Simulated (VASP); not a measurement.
Set up this calculation in VASP 6.6.1, as the native input.

```yaml
Task: relaxation of cell and atoms
Functional: PBE
Potentials_or_basis: VASP PAW PBE potentials, release 64 (Mg, S)
Cutoff: 600 eV
k_mesh: 4 × 2 × 4
Occupations: gaussian, width 0.1 eV
Spin: no spin polarisation
Dipole_correction: no
Further_INCAR_settings: ALGO = Normal; EDIFF = 1e-07; IBRION = 2; EDIFFG = -0.025; NSW = 80; ISIF = 3
```

The structure of Mg3S2 lies in POSCAR:

```
Mg3S2
1.0
   -0.0090018068     -3.6177730394      0.0433282715
    7.2156947577      0.0180036136     -0.0439811616
   -1.8456576827      1.7132885156      7.3940988653
Mg S
6 4
Direct
   -0.0049381087     -0.0226337984     -0.0000608003
    0.0011270868      0.5028915412      0.0117099179
    0.3512917979      0.1789029194      0.6845125384
    0.2982067071      0.6876106880      0.7121790105
    0.7310753252      0.3343521089      0.3134927427
    0.6241734003      0.8311353721      0.3152902694
    0.1610882108      0.0731942646      0.3275742938
    0.1861995152      0.6037653124      0.3266593854
    0.8389217110      0.4231732014      0.6632561419
    0.8128543544      0.8876083905      0.6453865002
```

One way to write it, as run:

INCAR

```
ALGO     = Normal         # electronic algorithm
EDIFF    = 1E-7           # SCF threshold, eV
EDIFFG   = -0.025         # ionic threshold
ENCUT    = 600            # plane-wave cutoff, eV
GGA      = PE             # functional
GGA_COMPAT= False        
IBRION   = 2              # ionic algorithm
ISIF     = 3              # what is computed and relaxed
ISMEAR   = 0              # smearing method
LASPH    = True           # aspherical terms in the spheres
LCHARG   = False          # write CHGCAR
LREAL    = False          # projectors in reciprocal space
LWAVE    = False          # write WAVECAR
NELM     = 120            # most SCF steps
NELMIN   = 4            
NSW      = 80             # ionic steps
PREC     = Accurate       # precision mode
SIGMA    = 0.1            # smearing width, eV
```

KPOINTS

```
k-points
0
Gamma
  4 2 4
```

Potentials or basis: VASP PAW PBE potentials, release 64 (Mg, S).

Launch:

```console
$ cat potpaw_PBE.64/Mg/POTCAR potpaw_PBE.64/S/POTCAR > POTCAR
$ mpirun -np 1 vasp_std > vasp.out
```

It gave:

The relaxed volume is 19.93 Å³/atom and the relaxed cell is a = 3.626 Å, b = 7.253 Å, c = 8.001 Å, α = 103.11°, β = 103.08°, γ = 90.00°. The space group after relaxing (to 0.1 Å) is Imm2 (No. 44) and the energy gained by relaxing is 82.8 meV/atom. The ionic steps are 19 and the pressure after relaxing is 0.0 GPa. The largest force after relaxing is 0.017 eV/Å and the band gap on the k mesh is 0.67 eV (least direct gap 0.74 eV).

Caveat: the k points lie up to 0.45 Å⁻¹ apart in the final cell.

It took 31 min on 1 thread of Oxide Virtual Turin-like Processor (shared host), peak memory 0.37 GiB.
